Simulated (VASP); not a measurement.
# CCl2F2 (C2) in VASP: a series of runs

CCl2F2 is run at these levels: PBEsol, r2SCAN+rVV10; tasks: single point.

Everything below comes from runs of VASP 6.6.1. Logs are shortened: lines on timing, memory, paths and dates and some standing lists are left out, and cuts for length are marked.

### Step 1. The cell of the first run

Symmetry: C2, No. 5, monoclinic system. The conventional cell has a = 9.247 Å, b = 5.184 Å, c = 6.584 Å, α = 90.00°, β = 102.89°, γ = 90.00°. Within 1.8 Å of C (site symmetry 2) lie 2 F at 1.34 Å and 2 Cl at 1.77 Å. Within 2.3 Å of Cl (site symmetry 1) lie 1 C at 1.77 Å. F (site symmetry 1) has 1 C at 1.34 Å within 1.8 Å.

### Step 2. Single point, PBEsol

Input file INCAR:

```
PREC     = Accurate       # precision mode
ENCUT    = 520            # plane-wave cutoff, eV
EDIFF    = 1E-6           # SCF threshold, eV
ISMEAR   = -1             # smearing method
SIGMA    = 0.03           # smearing width, eV
LREAL    = False          # projectors in reciprocal space
LASPH    = True           # aspherical terms in the spheres
NELM     = 80             # most SCF steps
ALGO     = Normal         # electronic algorithm
ISIF     = 2              # what is computed and relaxed
LWAVE    = False          # write WAVECAR
LCHARG   = False          # write CHGCAR
GGA      = PS             # functional
NBANDS   = 24             # bands
```

Input file KPOINTS:

```
regular mesh
0
Gamma
  6 6 4
```

Input file POSCAR:

```
CCl2F2
1.0
    4.6173279431     -2.5921956745     -0.2411568156
    4.6173279431      2.5921956745     -0.2411568156
   -1.1325622295      0.0000000000      6.4858041156
C Cl F
1 2 2
Direct
    0.9223469457      0.0776530543      0.0000000000
    0.0577084964      0.8297322862      0.7744002144
    0.1702677138      0.9422915036      0.2255997856
    0.6586391716      0.1163473276      1.0216045138
    0.8836526724      0.3413608284     -0.0216045138
```

Potentials or basis: VASP PAW PBE potentials, release 64 (C, Cl, F).

The run is started by

```
cat potpaw_PBE.64/C/POTCAR potpaw_PBE.64/Cl/POTCAR potpaw_PBE.64/F/POTCAR > POTCAR
mpirun -np 1 vasp_std > vasp.out
```

OUTCAR:

```text
PREC = Accurate
   ENCUT = 520
   EDIFF = 1E-6
   ISMEAR = -1
   LREAL = False
   LASPH = True
   NELM = 80
   ISIF = 2
   GGA = PS

 ion  position               nearest neighbor table
   1  0.922  0.078  0.000-   4 1.34   5 1.34   2 1.77   3 1.77
   2  0.058  0.830  0.774-   1 1.77
   3  0.170  0.942  0.226-   1 1.77
   4  0.659  0.116  0.022-   1 1.34
   5  0.884  0.341  0.978-   1 1.34

  LATTYP: Found a base centered monoclinic cell.
 ALAT       =     9.2472426039
 B/A-ratio  =     0.5606418660
 C/A-ratio  =     0.7119902479
 COS(beta)  =    -0.2231646904

  Lattice vectors:

 A1 = (   4.6173279431,  -2.5921956745,  -0.2411568156)
 A2 = (   4.6173279431,   2.5921956745,  -0.2411568156)
 A3 = (  -1.1325622295,   0.0000000000,   6.4858041156)

Analysis of symmetry for initial positions (statically):
=====================================================================
 Subroutine PRICEL returns:
 Original cell was already a primitive cell.

 Routine SETGRP: Setting up the symmetry group for a
 base centered monoclinic supercell.

 Subroutine GETGRP returns: Found  2 space group operations
 (whereof  2 operations were pure point group operations)
 out of a pool of  4 trial point group operations.

The static configuration has the point symmetry C_2 .

Analysis of symmetry for dynamics (positions and initial velocities):
=====================================================================
 Subroutine PRICEL returns:
 Original cell was already a primitive cell.

 Routine SETGRP: Setting up the symmetry group for a
 base centered monoclinic supercell.

 Subroutine GETGRP returns: Found  2 space group operations
 (whereof  2 operations were pure point group operations)
 out of a pool of  4 trial point group operations.

The dynamic configuration has the point symmetry C_2 .

 Subroutine INISYM returns: Found  2 space group operations
 (whereof  2 operations are pure point group operations),
 and found     1 'primitive' translations

----------------------------------------------------------------------------------------

                                     Primitive cell

  volume of cell :     153.8414

  direct lattice vectors                    reciprocal lattice vectors
     4.617327943 -2.592195675 -0.241156816     0.109284440 -0.192886673  0.019083436
     4.617327943  2.592195675 -0.241156816     0.109284440  0.192886673  0.019083436
    -1.132562229  0.000000000  6.485804116     0.008126884  0.000000000  0.155602017

  length of vectors
     5.300693573  5.300693573  6.583946554     0.222514124  0.222514124  0.155814100

  position of ions in fractional coordinates (direct lattice)
     0.922346946  0.077653054  1.000000000
     0.057708496  0.829732286  0.774400214
     0.170267714  0.942291504  0.225599786
     0.658639172  0.116347328  0.021604514
     0.883652672  0.341360828  0.978395486

  ion indices of the primitive-cell ions
   primitive index   ion index
                 1           1
                 2           2
                 3           3
                 4           4
                 5           5

----------------------------------------------------------------------------------------

 KPOINTS: regular mesh

Automatic generation of k-mesh.
 Grid dimensions read from file:
 generate k-points for:    6    6    4

 Generating k-lattice:

  Cartesian coordinates                     Fractional coordinates (reciprocal lattice)
     0.018214073 -0.032147779  0.003180573     0.166666667  0.000000000  0.000000000
     0.018214073  0.032147779  0.003180573     0.000000000  0.166666667  0.000000000
     0.002031721  0.000000000  0.038900504    -0.000000000 -0.000000000  0.250000000

  Length of vectors
     0.037085687  0.037085687  0.038953525

  Shift w.r.t. Gamma in fractional coordinates (k-lattice)
     0.000000000  0.000000000  0.000000000

 Subroutine IBZKPT returns following result:
 ===========================================

 Found     47 irreducible k-points:

 Following reciprocal coordinates:
            Coordinates               Weight
  0.000000  0.000000  0.000000      1.000000
  0.166667  0.000000  0.000000      4.000000
  0.333333  0.000000  0.000000      4.000000
  0.500000 -0.000000 -0.000000      2.000000
  0.166667  0.166667 -0.000000      2.000000
  0.333333  0.166667 -0.000000      4.000000
[... 16 lines left out ...]
 -0.333333  0.166667  0.250000      4.000000
 -0.166667  0.166667  0.250000      4.000000
 [... further k-points ...]
   k-points           NKPTS =     47   k-points in BZ     NKDIM =     47   number of bands    NBANDS=     24
   number of dos      NEDOS =    301   number of ions     NIONS =      5
   total plane-waves  NPLWV =  80000
   dimension x,y,z NGX =    40 NGY =   40 NGZ =   50
   dimension x,y,z NGXF=    80 NGYF=   80 NGZF=  100
   ions per type =               1   2   2
   NGX,Y,Z   is equivalent  to a cutoff of  12.55, 12.55, 12.63 a.u.
   NGXF,Y,Z  is equivalent  to a cutoff of  25.09, 25.09, 25.25 a.u.
 SYSTEM =  unknown system
   PREC   = accura    normal or accurate (medium, high low for compatibility)
   ISTART =      0    job   : 0-new  1-cont  2-samecut
   ICHARG =      2    charge: 1-file 2-atom 10-const
   ISPIN  =      1    spin polarized calculation?
   LNONCOLLINEAR =      F non collinear calculations
   LSORBIT =      F    spin-orbit coupling
   LASPH  =      T    aspherical Exc in radial PAW
   ENCUT  =  520.0 eV  38.22 Ry    6.18 a.u.   9.86  9.86 12.24*2*pi/ulx,y,z
   NELM   =     80;   NELMIN=  2; NELMDL= -5     # of ELM steps
   EDIFF  = 0.1E-05   stopping-criterion for ELM
   LREAL  =      F    real-space projection
   EDIFFG = 0.1E-04   stopping-criterion for IOM
   NSW    =      0    number of steps for IOM
   IBRION =     -1    ionic relax: 0-MD 1-quasi-New 2-CG
   NFREE  =      0    steps in history (QN), initial steepest desc. (CG)
   ISIF   =      2    stress and relaxation
   ISYM   =      2    0-nonsym 1-usesym 2-fastsym
   POTIM  = 0.5000    time-step for ionic-motion
   TEBEG  =    0.0;   TEEND  =   0.0 temperature during run
   PSTRESS=    0.0 pullay stress
   NELECT =      32.0000    total number of electrons
   NUPDOWN=      -1.0000    fix difference up-down
   EMIN   =  10.00;   EMAX   =-10.00  energy-range for DOS
   EFERMI =   0.00;   METHOD = LEGACY
   ISMEAR =    -1;   SIGMA  =   0.03  broadening in eV -4-tet -1-fermi 0-gaus
   EFERMI_NEDOS =   21; number of points for ismear=-14 and -15
   IALGO  =     38    algorithm
   IMIX   =      4    mixing-type and parameters
     AMIX     =   0.40;   BMIX     =  1.00
     AMIX_MAG =   1.60;   BMIX_MAG =  1.00
  volume/ion in A,a.u.               =      30.77       207.63
  Fermi-wavevector in a.u.,A,eV,Ry     =   0.969990  1.833015 12.801446  0.940880
  Thomas-Fermi vector in A             =   2.100088
   LORBIT       =      0    0 simple, 1 ext, 2 COOP (PROOUT), +10 PAW based schemes
   GGA     = PS    functional components
   LHFCALC =     F    Hartree Fock is set to
   AEXX    =    0.0000 exact exchange contribution
   IVDW    =     0    specifies the selected vdW correction
   LEPSILON=     F    determine dielectric tensor
   LRPA    =     F    only Hartree local field effects (RPA)
 non-spin polarized calculation
  energy-cutoff  :      520.00
  volume of cell :      153.84
 maximum number of plane-waves:      4170
   NGX = 19   NGY = 19   NGZ = 25

 number of electron      32.0000002 magnetization

 Free energy of the ion-electron system (eV)
  ---------------------------------------------------
  ext. energy  EPLUGINS =         0.00000000
  ---------------------------------------------------
  free energy    TOTEN  =       -22.57465609 eV

  energy without entropy =      -22.57465609  energy(sigma->0) =      -22.57465609

 E-fermi :  -3.3183     XC(G=0):  -5.8040

 val. band max:       -3.9950600727   @ k =   0.0000   0.0000   0.0000
 cond. band min:       1.6646033200   @ k =   0.0000   0.0000   0.0000
 fundamental gap:      5.6596633927
 Fermi energy:        -3.3182756736

 k-point     1 :       0.0000    0.0000    0.0000
  band No.  band energies     occupation
      1     -29.4048      2.00000
      2     -27.6053      2.00000
      3     -19.1192      2.00000
      4     -17.7705      2.00000
      5     -13.4071      2.00000
      6     -11.2517      2.00000
[... 16 lines left out ...]
     23       6.9199      0.00000
     24       7.4746      0.00000

 k-point     2 :       0.1667    0.0000    0.0000
  band No.  band energies     occupation
      1     -29.4035      2.00000
      2     -27.6067      2.00000
      3     -19.1257      2.00000
      4     -17.7684      2.00000
      5     -13.3873      2.00000
      6     -11.2495      2.00000
[... 16 lines left out ...]
     23       6.7809      0.00000
     24       7.3256      0.00000

 k-point     3 :       0.3333    0.0000    0.0000
  band No.  band energies     occupation
      1     -29.4008      2.00000
      2     -27.6097      2.00000
      3     -19.1388      2.00000
      4     -17.7640      2.00000
      5     -13.3475      2.00000
      6     -11.2448      2.00000
[... 16 lines left out ...]
     23       6.5769      0.00000
     24       7.3685      0.00000
[... 514 lines left out ...]
 k-point    23 :      -0.3333    0.1667    0.2500
  band No.  band energies     occupation
      1     -29.3994      2.00000
      2     -27.6111      2.00000
      3     -19.1398      2.00000
      4     -17.7733      2.00000
      5     -13.3170      2.00000
      6     -11.2432      2.00000
[... 16 lines left out ...]
     23       6.3386      0.00000
     24       6.8568      0.00000

 k-point    24 :      -0.1667    0.1667    0.2500
  band No.  band energies     occupation
      1     -29.4019      2.00000
      2     -27.6081      2.00000
      3     -19.1310      2.00000
      4     -17.7766      2.00000
      5     -13.3483      2.00000
      6     -11.2516      2.00000
[... 16 lines left out ...]
     23       6.5995      0.00000
     24       7.0802      0.00000

 [... further k-points ...]

------------------------ aborting loop because EDIFF is reached ----------------------------------------

  FORCE on cell =-STRESS in cart. coord.  units (eV):
  Direction    XX          YY          ZZ          XY          YZ          ZX
  --------------------------------------------------------------------------------------
  -------------------------------------------------------------------------------------
  Total        0.7268957      0.2572995     -0.3745203      0.0000000      0.0000000     -0.2337829
  in kB        7.5702361      2.6796389     -3.9004318      0.0000000      0.0000000     -2.4347262
  external PRESSURE =       2.1164811 kB  Pullay stress =       0.0000000 kB

 VOLUME and BASIS-vectors are now :
 -----------------------------------------------------------------------------
  energy-cutoff  :      520.00
  volume of cell :      153.84
      direct lattice vectors                 reciprocal lattice vectors
     4.617327943 -2.592195675 -0.241156816     0.109284440 -0.192886673  0.019083436
     4.617327943  2.592195675 -0.241156816     0.109284440  0.192886673  0.019083436
    -1.132562229  0.000000000  6.485804116     0.008126884  0.000000000  0.155602017

 POSITION                                       TOTAL-FORCE (eV/Angst)
 -----------------------------------------------------------------------------------
      4.61733     -2.18961     -0.24116         0.000000     -0.712936     -0.000000
      3.22055      2.00124      4.80860         0.018130      0.057768      0.083423
      4.88154      2.00124      1.19489        -0.018130      0.057768     -0.083423
      3.55390     -1.40573     -0.04677        -0.393155      0.298700      0.075232
      4.54820     -1.40573      6.05026         0.393155      0.298700     -0.075232
 -----------------------------------------------------------------------------------
    total drift:                               -0.000000      0.000525     -0.000000

  FREE ENERGIE OF THE ION-ELECTRON SYSTEM (eV)
  ---------------------------------------------------
  free  energy   TOTEN  =       -22.5746560889 eV

  energy  without entropy=      -22.5746560889  energy(sigma->0) =      -22.57465609
```

Run time: 70 s. Hardware: 1 thread of Intel Xeon 6975P-C (Granite Rapids), shared host; peak memory 0.35 GiB.

What came out:

```yaml
Free_energy: -22.5747 eV
Pressure: 0.2 GPa
Largest_force: 0.713 eV/Å
Band_gap_on_the_k_mesh: 5.66 eV
```

Forces on the atoms (eV/Å):
```
C    0.000 -0.713  0.000
Cl   0.018  0.058  0.083
Cl  -0.018  0.058 -0.083
F   -0.393  0.299  0.075
F    0.393  0.299 -0.075
```

Stress tensor (GPa, compression positive):
```
 0.76  0.00 -0.24
 0.00  0.27  0.00
-0.24  0.00 -0.39
```

Levels at points of the mesh, in eV from the valence-band top:
```tsv
k point	band 13	band 14	band 15	band 16	band 17	band 18	band 19	band 20
(0.00, 0.00, 0.00)	-1.14	-0.75	-0.40	0.00	5.66	6.83	7.25	8.99
(0.50, 0.00, 0.00)	-1.33	-0.72	-0.42	-0.01	5.67	7.11	8.28	8.98
(0.50, 0.50, 0.00)	-1.19	-0.86	-0.40	-0.01	5.82	7.19	8.51	8.57
(0.00, 0.00, 0.50)	-1.10	-0.83	-0.31	-0.15	6.08	6.99	7.76	7.86
(0.50, 0.00, 0.50)	-1.26	-0.79	-0.35	-0.15	5.94	6.78	8.45	9.38
(0.50, 0.50, 0.50)	-1.13	-0.91	-0.33	-0.14	5.99	7.07	8.34	8.87
```

Caveat: this functional lacks dispersion, which holds the molecules together, so the pressure and a relaxed volume are unreliable; the PAW data sets were made with another functional, which shifts forces and pressure a little; this functional lacks dispersion, which binds layers or chains, so the pressure and a relaxed spacing across them are unreliable. A k mesh can miss the band edges.

### Step 3. Single point, r2SCAN+rVV10

This run uses another cell than the first one, of 19.85 Å³/atom.

Input file POSCAR:

```
CCl2F2
1.0
    3.9145640809     -2.3489006975     -0.8455798134
    3.9145640809      2.3489006975     -0.8455798134
   -1.8452277829      0.0000000000      5.7959409105
C Cl F
1 2 2
Direct
    0.9208772257      0.0791227743      0.0000000000
    0.0246725288      0.7606501668      0.7229076443
    0.2393498332      0.9753274712      0.2770923557
    0.6202683443      0.1125529321      1.0022501389
    0.8874470679      0.3797316557     -0.0022501389
```

Input file INCAR.step1:

```
ALGO = Normal
EDIFF = 1E-4
ENCUT = 520
GGA = PE
ISMEAR = -1
LASPH = T
LCHARG = F
LREAL = F
LWAVE = T
NBANDS = 24
NELM = 80
PREC = Accurate
SIGMA = 0.03
```

Input file INCAR.step2:

```
ALGO = Normal
BPARAM = 11.95
CPARAM = 0.0093
EDIFF = 1E-7
ENCUT = 520
ISIF = 2
ISMEAR = -1
ISTART = 1
IVDW_NL = 2
LASPH = T
LCHARG = F
LMIXTAU = T
LREAL = F
LUSE_VDW = T
LWAVE = F
METAGGA = R2SCAN
NBANDS = 24
NELM = 80
PREC = Accurate
SIGMA = 0.03
```

Input file KPOINTS:

```
k-points
0
Gamma
  6 6 4
```

Potentials or basis: VASP PAW PBE potentials, release 64 (C, Cl, F).

The run is started by

```
cat potpaw_PBE.64/C/POTCAR potpaw_PBE.64/Cl/POTCAR potpaw_PBE.64/F/POTCAR > POTCAR
cp INCAR.step1 INCAR
mpirun -np 1 vasp_std > vasp.out
cp INCAR.step2 INCAR
mpirun -np 1 vasp_std > vasp.out
```

Wall time 3.5 min (1 thread of Intel Xeon 6975P-C (Granite Rapids), shared host); peak memory 0.52 GiB.

It converged, with:

| Property | Result |
| --- | --- |
| Free energy | -32.4313 eV |
| Pressure | 0.4 GPa |
| Largest force | 0.836 eV/Å |
| Band gap on the k mesh | 6.22 eV (least direct gap 6.22 eV) |

Forces in eV/Å, atoms in the order of the input:
```
C    0.000 -0.836  0.000
Cl   0.017  0.057  0.079
Cl  -0.017  0.057 -0.079
F   -0.470  0.361  0.106
F    0.470  0.361 -0.106
```

Stress tensor (GPa, compression positive):
```
 1.30  0.00 -0.44
 0.00  0.46  0.00
-0.44  0.00 -0.53
```

Levels at points of the mesh, in eV from the valence-band top:
```
           k point  band 14  band 15  band 16  band 17  band 18  band 19
(0.00, 0.00, 0.00)    -0.73    -0.45    -0.10     6.43     7.52     8.12
(0.50, 0.00, 0.00)    -0.60    -0.59    -0.06     6.27     7.76     9.16
(0.50, 0.50, 0.00)    -0.85    -0.58     0.00     6.31     8.13     9.12
(0.00, 0.00, 0.50)    -0.82    -0.32    -0.13     6.24     8.00     9.24
(0.50, 0.00, 0.50)    -0.85    -0.45    -0.08     6.30     7.61     9.14
(0.50, 0.50, 0.50)    -0.94    -0.20    -0.19     6.49     7.70     8.66
```

Caveat: the PAW data sets were made with another functional, which shifts forces and pressure a little. A k mesh can miss the band edges.
